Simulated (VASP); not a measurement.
# Fe (P6_3/mmc) in VASP: notebook, part 2 of 2

VASP 6.6.1. The steps go on from the part before.

## Step 3: Single point, PBEsol (zz strain of -1 %)

INCAR

```
SYSTEM = Fe
PREC = Accurate
ENCUT = 520
EDIFF = 1E-6
ISMEAR = -1
SIGMA = 0.08
LREAL = .False.
LASPH = .True.
NELM = 60
ALGO = Normal
ISIF = 2
LWAVE = .False.
LCHARG = .False.
GGA = PS
NBANDS = 15
```

KPOINTS

```
Automatic mesh
0
Gamma
  17 17 10
  0 0 0
```

POSCAR

```
Fe
1.0
    2.4341575853      0.0000000000      0.0000000000
   -1.2170787927      2.1080423057      0.0000000000
    0.0000000000      0.0000000000      3.8035151253
Fe
2
Direct
    0.3333333333      0.6666666667      0.2500000000
    0.6666666667      0.3333333333      0.7500000000
```

Potentials or basis: VASP PAW PBE potentials, release 64 (Fe).

Started as:

```bash
$ cat potpaw_PBE.64/Fe/POTCAR > POTCAR
$ mpirun -np 1 vasp_std > vasp.out
```

OUTCAR:

```text
SYSTEM = Fe
   PREC = Accurate
   ENCUT = 520
   EDIFF = 1E-6
   ISMEAR = -1
   LREAL = .False.
   LASPH = .True.
   NELM = 60
   ISIF = 2
   GGA = PS

 ion  position               nearest neighbor table
   1  0.333  0.667  0.250-   2 2.36   2 2.36   2 2.36   2 2.36   2 2.36   2 2.36
   2  0.667  0.333  0.750-   1 2.36   1 2.36   1 2.36   1 2.36   1 2.36   1 2.36

  LATTYP: Found a hexagonal cell.
 ALAT       =     2.4341575853
 C/A-ratio  =     1.5625591163

  Lattice vectors:

 A1 = (   2.4341575853,   0.0000000000,   0.0000000000)
 A2 = (  -1.2170787927,   2.1080423057,   0.0000000000)
 A3 = (   0.0000000000,   0.0000000000,   3.8035151253)

Analysis of symmetry for initial positions (statically):
=====================================================================
 Subroutine PRICEL returns:
 Original cell was already a primitive cell.

 Routine SETGRP: Setting up the symmetry group for a
 hexagonal supercell.

 Subroutine GETGRP returns: Found 24 space group operations
 (whereof 12 operations were pure point group operations)
 out of a pool of 24 trial point group operations.

The static configuration has the point symmetry D_3d.
 The point group associated with its full space group is D_6h.

Analysis of symmetry for dynamics (positions and initial velocities):
=====================================================================
 Subroutine PRICEL returns:
 Original cell was already a primitive cell.

 Routine SETGRP: Setting up the symmetry group for a
 hexagonal supercell.

 Subroutine GETGRP returns: Found 24 space group operations
 (whereof 12 operations were pure point group operations)
 out of a pool of 24 trial point group operations.

The dynamic configuration has the point symmetry D_3d.
 The point group associated with its full space group is D_6h.

 Subroutine INISYM returns: Found 24 space group operations
 (whereof 12 operations are pure point group operations),
[... 122 lines left out ...]
   LHFCALC =     F    Hartree Fock is set to
   AEXX    =    0.0000 exact exchange contribution
   IVDW    =     0    specifies the selected vdW correction
   LEPSILON=     F    determine dielectric tensor
   LRPA    =     F    only Hartree local field effects (RPA)
 non-spin polarized calculation
  energy-cutoff  :      520.00
  volume of cell :       19.52
 maximum number of plane-waves:       541
 NGX is ok and might be reduce to    18
   NGX =  9   NGY =  9   NGZ = 15

 number of electron      16.0000000 magnetization

 Free energy of the ion-electron system (eV)
  ---------------------------------------------------
  ext. energy  EPLUGINS =         0.00000000
  ---------------------------------------------------
  free energy    TOTEN  =       -17.89263048 eV

  energy without entropy =      -17.84048139  energy(sigma->0) =      -17.86655594

 E-fermi :   7.2497     XC(G=0): -14.2069

 val. band max:        7.2421993118   @ k =   0.3529   0.2353   0.3000
 cond. band min:       7.2534586520   @ k =   0.4706   0.0588   0.5000
 fundamental gap:      0.0112593402
 Fermi energy:         7.2496772406

 k-point     1 :       0.0000    0.0000    0.0000
  band No.  band energies     occupation
      1      -1.9664      2.00000
      2       2.0189      2.00000
      3       5.4674      2.00000
      4       5.4674      2.00000
      5       5.6942      2.00000
      6       5.9888      2.00000
      7       5.9888      2.00000
      8       6.2868      1.99999
      9       6.2868      1.99999
     10       7.9276      0.00042
     11       8.0116      0.00015
     12       8.0116      0.00015
     13      16.6177      0.00000
     14      29.3277      0.00000
[... 401 lines left out ...]
      2       3.3289      2.00000
      3       3.7175      2.00000
      4       3.8765      2.00000
      5       5.2039      2.00000
      6       5.6797      2.00000
      7       6.0511      2.00000
      8       6.7964      1.99310
      9       7.3391      0.49301
     10       7.9046      0.00056
     11       8.2665      0.00001
     12      14.9485      0.00000
     13      16.9828      0.00000
     14      20.9377      0.00000
     15      21.7601      0.00000

 [... further k-points ...]

------------------------ aborting loop because EDIFF is reached ----------------------------------------

  FORCE on cell =-STRESS in cart. coord.  units (eV):
  Direction    XX          YY          ZZ          XY          YZ          ZX
  --------------------------------------------------------------------------------------
  -------------------------------------------------------------------------------------
  Total       -0.0225898     -0.0225898      0.6858263      0.0000000      0.0000000      0.0000000
  in kB       -1.8544302     -1.8544302     56.3004086      0.0000000      0.0000000      0.0000000
  external PRESSURE =      17.5305160 kB  Pullay stress =       0.0000000 kB

 VOLUME and BASIS-vectors are now :
 -----------------------------------------------------------------------------
  energy-cutoff  :      520.00
  volume of cell :       19.52
      direct lattice vectors                 reciprocal lattice vectors
     2.434157585  0.000000000  0.000000000     0.410819746  0.237186891  0.000000000
    -1.217078793  2.108042306  0.000000000     0.000000000  0.474373781  0.000000000
     0.000000000  0.000000000  3.803515125     0.000000000  0.000000000  0.262914690

 POSITION                                       TOTAL-FORCE (eV/Angst)
 -----------------------------------------------------------------------------------
     -0.00000      1.40536      0.95088        -0.000000      0.000000      0.000000
      1.21708      0.70268      2.85264         0.000000      0.000000      0.000000
 -----------------------------------------------------------------------------------
    total drift:                                0.000000     -0.000000     -0.000000

  FREE ENERGIE OF THE ION-ELECTRON SYSTEM (eV)
  ---------------------------------------------------
  free  energy   TOTEN  =       -17.8926304841 eV

  energy  without entropy=      -17.8404813926  energy(sigma->0) =      -17.86655594
```

OSZICAR:

```text
N       E                     dE             d eps       ncg     rms          rms(c)
DAV:   1     0.739571933301E+02    0.73957E+02   -0.73051E+03  6108   0.145E+03
DAV:   2    -0.193642734556E+02   -0.93321E+02   -0.83321E+02  5940   0.245E+02
DAV:   3    -0.213533330987E+02   -0.19891E+01   -0.19121E+01  7095   0.515E+01
DAV:   4    -0.213652976940E+02   -0.11965E-01   -0.11963E-01  7158   0.341E+00
DAV:   5    -0.213654476110E+02   -0.14992E-03   -0.14992E-03  7221   0.380E-01    0.193E+01
DAV:   6    -0.181064083892E+02    0.32590E+01   -0.12886E+01  6626   0.776E+01    0.220E+00
DAV:   7    -0.179356185668E+02    0.17079E+00   -0.81641E-01  7067   0.178E+01    0.103E+00
DAV:   8    -0.179070463975E+02    0.28572E-01   -0.44862E-03  8918   0.103E+00    0.529E-01
DAV:   9    -0.178926206455E+02    0.14426E-01   -0.25279E-03  8939   0.610E-01    0.674E-02
DAV:  10    -0.178926527451E+02   -0.32100E-04   -0.18165E-04  7604   0.239E-01    0.411E-02
DAV:  11    -0.178926300977E+02    0.22647E-04   -0.13952E-05  7849   0.828E-02    0.316E-03
DAV:  12    -0.178926304841E+02   -0.38638E-06   -0.71390E-07  4388   0.104E-02
   1 F= -.17892630E+02 E0= -.17866556E+02  d E =-.521491E-01
```

Wall time 74 s (1 thread of Intel Xeon 8259CL, shared host); peak memory 0.16 GiB.

Results:

| Quantity | Value |
| --- | --- |
| Free energy | -17.8926 eV |
| Pressure | 1.8 GPa |
| Band gap on the k mesh | zero (bands 8 and 9 overlap by 1.91 eV) |

Stress tensor (GPa, compression positive):
```
-0.19  0.00  0.00
 0.00 -0.19  0.00
 0.00  0.00  5.63
```

Caveat: the cell differs from its parent crystal (zz strain of -1 %); the PAW data sets were made with another functional, which shifts forces and pressure a little; the run has no spin polarisation. Spin polarisation is off, so any magnetic state and its effect on volume and gap are missing.

## Step 4: Single point, PBEsol (zz strain of +1 %)

INCAR

```
  PREC = Accurate
  ENCUT = 520
  EDIFF = 1E-7
  ISMEAR = -1
  SIGMA = 0.08
  LREAL = False
  LASPH = True
  NELM = 80
  ALGO = Normal
  ISIF = 2
  LWAVE = False
  LCHARG = True
  GGA = PS
  LELF = True
  LVHAR = True
  NBANDS = 15
```

KPOINTS

```
regular mesh
0
Gamma
  17 17 10
```

POSCAR, as its differences from that of step 3:

```diff
@@ -4,3 +4,3 @@
    -1.2170787927      2.1080423057      0.0000000000
-    0.0000000000      0.0000000000      3.8035151253
+    0.0000000000      0.0000000000      3.8803538147
 Fe
```

Potentials or basis: VASP PAW PBE potentials, release 64 (Fe).

Started as:

```bash
$ cat potpaw_PBE.64/Fe/POTCAR > POTCAR
$ mpirun -np 1 vasp_std > vasp.out
```

OUTCAR:

```text
PREC = Accurate
   ENCUT = 520
   EDIFF = 1E-7
   ISMEAR = -1
   LREAL = False
   LASPH = True
   NELM = 80
   ISIF = 2
   GGA = PS

 ion  position               nearest neighbor table
   1  0.333  0.667  0.250-   2 2.40   2 2.40   2 2.40   2 2.40   2 2.40   2 2.40
   2  0.667  0.333  0.750-   1 2.40   1 2.40   1 2.40   1 2.40   1 2.40   1 2.40

  LATTYP: Found a hexagonal cell.
 ALAT       =     2.4341575853
 C/A-ratio  =     1.5941259671

  Lattice vectors:

 A1 = (   2.4341575853,   0.0000000000,   0.0000000000)
 A2 = (  -1.2170787927,   2.1080423057,   0.0000000000)
 A3 = (   0.0000000000,   0.0000000000,   3.8803538147)

Analysis of symmetry for initial positions (statically):
=====================================================================
 Subroutine PRICEL returns:
 Original cell was already a primitive cell.

 Routine SETGRP: Setting up the symmetry group for a
 hexagonal supercell.

 Subroutine GETGRP returns: Found 24 space group operations
 (whereof 12 operations were pure point group operations)
 out of a pool of 24 trial point group operations.

The static configuration has the point symmetry D_3d.
 The point group associated with its full space group is D_6h.

Analysis of symmetry for dynamics (positions and initial velocities):
=====================================================================
 Subroutine PRICEL returns:
 Original cell was already a primitive cell.

 Routine SETGRP: Setting up the symmetry group for a
 hexagonal supercell.

 Subroutine GETGRP returns: Found 24 space group operations
 (whereof 12 operations were pure point group operations)
 out of a pool of 24 trial point group operations.

The dynamic configuration has the point symmetry D_3d.
 The point group associated with its full space group is D_6h.

 Subroutine INISYM returns: Found 24 space group operations
 (whereof 12 operations are pure point group operations),
 and found     1 'primitive' translations

----------------------------------------------------------------------------------------

                                     Primitive cell

  volume of cell :      19.9113

  direct lattice vectors                    reciprocal lattice vectors
     2.434157585  0.000000000  0.000000000     0.410819746  0.237186891  0.000000000
    -1.217078793  2.108042306  0.000000000     0.000000000  0.474373781  0.000000000
     0.000000000  0.000000000  3.880353815     0.000000000  0.000000000  0.257708458

  length of vectors
     2.434157585  2.434157585  3.880353815     0.474373781  0.474373781  0.257708458

  position of ions in fractional coordinates (direct lattice)
     0.333333333  0.666666667  0.250000000
     0.666666667  0.333333333  0.750000000

  ion indices of the primitive-cell ions
   primitive index   ion index
                 1           1
                 2           2

----------------------------------------------------------------------------------------

 KPOINTS: regular mesh

Automatic generation of k-mesh.
 Grid dimensions read from file:
 generate k-points for:   17   17   10

 Generating k-lattice:

[... 42 lines left out ...]
 [... further k-points ...]
   k-points           NKPTS =    198   k-points in BZ     NKDIM =    198   number of bands    NBANDS=     15
   number of dos      NEDOS =    301   number of ions     NIONS =      2
   total plane-waves  NPLWV =   9720
   dimension x,y,z NGX =    18 NGY =   18 NGZ =   30
   dimension x,y,z NGXF=    36 NGYF=   36 NGZF=   60
   ions per type =               2
   NGX,Y,Z   is equivalent  to a cutoff of  12.29, 12.29, 12.85 a.u.
   NGXF,Y,Z  is equivalent  to a cutoff of  24.59, 24.59, 25.71 a.u.
 SYSTEM =  unknown system
   PREC   = accura    normal or accurate (medium, high low for compatibility)
   ISTART =      0    job   : 0-new  1-cont  2-samecut
   ICHARG =      2    charge: 1-file 2-atom 10-const
   ISPIN  =      1    spin polarized calculation?
   LNONCOLLINEAR =      F non collinear calculations
   LSORBIT =      F    spin-orbit coupling
   LASPH  =      T    aspherical Exc in radial PAW
   ENCUT  =  520.0 eV  38.22 Ry    6.18 a.u.   4.53  4.53  7.21*2*pi/ulx,y,z
   NELM   =     80;   NELMIN=  2; NELMDL= -5     # of ELM steps
   EDIFF  = 0.1E-06   stopping-criterion for ELM
   LREAL  =      F    real-space projection
   EDIFFG = 0.1E-05   stopping-criterion for IOM
   NSW    =      0    number of steps for IOM
   IBRION =     -1    ionic relax: 0-MD 1-quasi-New 2-CG
   NFREE  =      0    steps in history (QN), initial steepest desc. (CG)
   ISIF   =      2    stress and relaxation
   ISYM   =      2    0-nonsym 1-usesym 2-fastsym
   POTIM  = 0.5000    time-step for ionic-motion
   TEBEG  =    0.0;   TEEND  =   0.0 temperature during run
   PSTRESS=    0.0 pullay stress
   NELECT =      16.0000    total number of electrons
   NUPDOWN=      -1.0000    fix difference up-down
   EMIN   =  10.00;   EMAX   =-10.00  energy-range for DOS
   EFERMI =   0.00;   METHOD = LEGACY
   ISMEAR =    -1;   SIGMA  =   0.08  broadening in eV -4-tet -1-fermi 0-gaus
   EFERMI_NEDOS =   21; number of points for ismear=-14 and -15
   IALGO  =     38    algorithm
   IMIX   =      4    mixing-type and parameters
     AMIX     =   0.40;   BMIX     =  1.00
     AMIX_MAG =   1.60;   BMIX_MAG =  1.00
  volume/ion in A,a.u.               =       9.96        67.18
  Fermi-wavevector in a.u.,A,eV,Ry     =   1.522001  2.876166 31.517735  2.316488
  Thomas-Fermi vector in A             =   2.630640
   LORBIT       =      0    0 simple, 1 ext, 2 COOP (PROOUT), +10 PAW based schemes
   GGA     = PS    functional components
   LHFCALC =     F    Hartree Fock is set to
   AEXX    =    0.0000 exact exchange contribution
   IVDW    =     0    specifies the selected vdW correction
   LEPSILON=     F    determine dielectric tensor
   LRPA    =     F    only Hartree local field effects (RPA)
 non-spin polarized calculation
  energy-cutoff  :      520.00
  volume of cell :       19.91
 maximum number of plane-waves:       555
 NGX is ok and might be reduce to    18
   NGX =  9   NGY =  9   NGZ = 15

 number of electron      16.0000012 magnetization

 Free energy of the ion-electron system (eV)
  ---------------------------------------------------
  ext. energy  EPLUGINS =         0.00000000
  ---------------------------------------------------
  free energy    TOTEN  =       -17.89008236 eV

  energy without entropy =      -17.83570540  energy(sigma->0) =      -17.86289388

 E-fermi :   7.0108     XC(G=0): -14.0895

 val. band max:        7.0080260539   @ k =   0.1765   0.0588   0.3000
 cond. band min:       7.0147105288   @ k =   0.2941   0.1176   0.2000
 fundamental gap:      0.0066844749
 Fermi energy:         7.0107860827

 k-point     1 :       0.0000    0.0000    0.0000
  band No.  band energies     occupation
      1      -2.0857      2.00000
      2       1.9081      2.00000
      3       5.3003      2.00000
      4       5.3003      2.00000
      5       5.3717      2.00000
      6       5.7716      2.00000
      7       5.7716      2.00000
      8       6.1777      1.99994
      9       6.1777      1.99994
     10       7.4164      0.01249
     11       7.7508      0.00019
     12       7.7508      0.00019
     13      15.8759      0.00000
     14      29.1995      0.00000
[... 401 lines left out ...]
      2       3.2571      2.00000
      3       3.5501      2.00000
      4       3.7591      2.00000
      5       5.0685      2.00000
      6       5.4193      2.00000
      7       5.8662      2.00000
      8       6.4827      1.99729
      9       7.1456      0.31278
     10       7.6844      0.00044
     11       7.9500      0.00002
     12      14.4093      0.00000
     13      16.3229      0.00000
     14      20.7229      0.00000
     15      21.4936      0.00000

 [... further k-points ...]

------------------------ aborting loop because EDIFF is reached ----------------------------------------

  FORCE on cell =-STRESS in cart. coord.  units (eV):
  Direction    XX          YY          ZZ          XY          YZ          ZX
  --------------------------------------------------------------------------------------
  -------------------------------------------------------------------------------------
  Total       -0.4227302     -0.4227302     -0.9169221      0.0000000     -0.0000000      0.0000000
  in kB      -34.0153149    -34.0153149    -73.7808512      0.0000000     -0.0000000      0.0000000
  external PRESSURE =     -47.2704937 kB  Pullay stress =       0.0000000 kB

 VOLUME and BASIS-vectors are now :
 -----------------------------------------------------------------------------
  energy-cutoff  :      520.00
  volume of cell :       19.91
      direct lattice vectors                 reciprocal lattice vectors
     2.434157585  0.000000000  0.000000000     0.410819746  0.237186891  0.000000000
    -1.217078793  2.108042306  0.000000000     0.000000000  0.474373781  0.000000000
     0.000000000  0.000000000  3.880353815     0.000000000  0.000000000  0.257708458

 POSITION                                       TOTAL-FORCE (eV/Angst)
 -----------------------------------------------------------------------------------
     -0.00000      1.40536      0.97009        -0.000000      0.000000      0.000000
      1.21708      0.70268      2.91027         0.000000      0.000000      0.000000
 -----------------------------------------------------------------------------------
    total drift:                                0.000000     -0.000000     -0.000000

  FREE ENERGIE OF THE ION-ELECTRON SYSTEM (eV)
  ---------------------------------------------------
  free  energy   TOTEN  =       -17.8900823612 eV

  energy  without entropy=      -17.8357054039  energy(sigma->0) =      -17.86289388
```

OSZICAR:

```text
N       E                     dE             d eps       ncg     rms          rms(c)
DAV:   1     0.740026874827E+02    0.74003E+02   -0.72917E+03  6100   0.145E+03
DAV:   2    -0.193770239880E+02   -0.93380E+02   -0.83336E+02  5947   0.243E+02
DAV:   3    -0.214069150635E+02   -0.20299E+01   -0.19422E+01  7025   0.518E+01
DAV:   4    -0.214190937307E+02   -0.12179E-01   -0.12176E-01  7368   0.348E+00
DAV:   5    -0.214192430826E+02   -0.14935E-03   -0.14935E-03  7130   0.378E-01    0.189E+01
DAV:   6    -0.181224645227E+02    0.32968E+01   -0.13511E+01  6598   0.790E+01    0.247E+00
DAV:   7    -0.179321434989E+02    0.19032E+00   -0.91318E-01  7039   0.189E+01    0.100E+00
DAV:   8    -0.179048008480E+02    0.27343E-01   -0.50623E-03  8951   0.111E+00    0.520E-01
DAV:   9    -0.178900816017E+02    0.14719E-01   -0.25344E-03  9117   0.624E-01    0.710E-02
DAV:  10    -0.178901132365E+02   -0.31635E-04   -0.20831E-04  7806   0.261E-01    0.450E-02
DAV:  11    -0.178900815420E+02    0.31694E-04   -0.16888E-05  7852   0.905E-02    0.319E-03
DAV:  12    -0.178900820197E+02   -0.47764E-06   -0.94867E-07  6605   0.111E-02    0.184E-03
DAV:  13    -0.178900822460E+02   -0.22634E-06   -0.79347E-09  3873   0.112E-03    0.313E-04
DAV:  14    -0.178900823652E+02   -0.11916E-06   -0.22341E-09  3460   0.479E-04    0.503E-05
DAV:  15    -0.178900823612E+02    0.39909E-08   -0.45741E-10  3404   0.285E-04
   1 F= -.17890082E+02 E0= -.17862894E+02  d E =-.543770E-01
```

Run time: 2 min. Hardware: 1 thread of Intel Xeon 8259CL, shared host; peak memory 0.17 GiB.

Results:

```
Free energy            : -17.8901 eV
Pressure               : -4.7 GPa
Band gap on the k mesh : zero (bands 8 and 9 overlap by 1.92 eV)
```

Caveat: the cell differs from its parent crystal (zz strain of +1 %); the cell stands under tension; the PAW data sets were made with another functional, which shifts forces and pressure a little; the run has no spin polarisation. Spin polarisation is off, so any magnetic state and its effect on volume and gap are missing.

## Step 5: The runs side by side

| cell | gap on the mesh (eV) | pressure (GPa) |
| --- | --- | --- |
| a = 2.426, b = 2.426, c = 3.829 Å, angles 90.0, 90.0, 120.0°, 2 atoms | none | 1.6 |
| a = 2.434, b = 2.434, c = 3.804 Å, angles 90.0, 90.0, 120.0°, 2 atoms | none | 1.8 |
| a = 2.434, b = 2.434, c = 3.880 Å, angles 90.0, 90.0, 120.0°, 2 atoms | none | -4.7 |

Alike in all rows: task single point; level PBEsol; potentials or basis VASP PAW PBE potentials, release 64 (Fe); no spin polarisation; k mesh 17 × 17 × 10; cutoff (eV) 520; smearing fermi-dirac 0.08 eV.

Caveats: the PAW data sets were made with another functional, which shifts forces and pressure a little; the run has no spin polarisation; the cell stands under tension (at least some runs).

Total energies depend on the potentials used, so only differences within one code and one set of settings carry meaning.
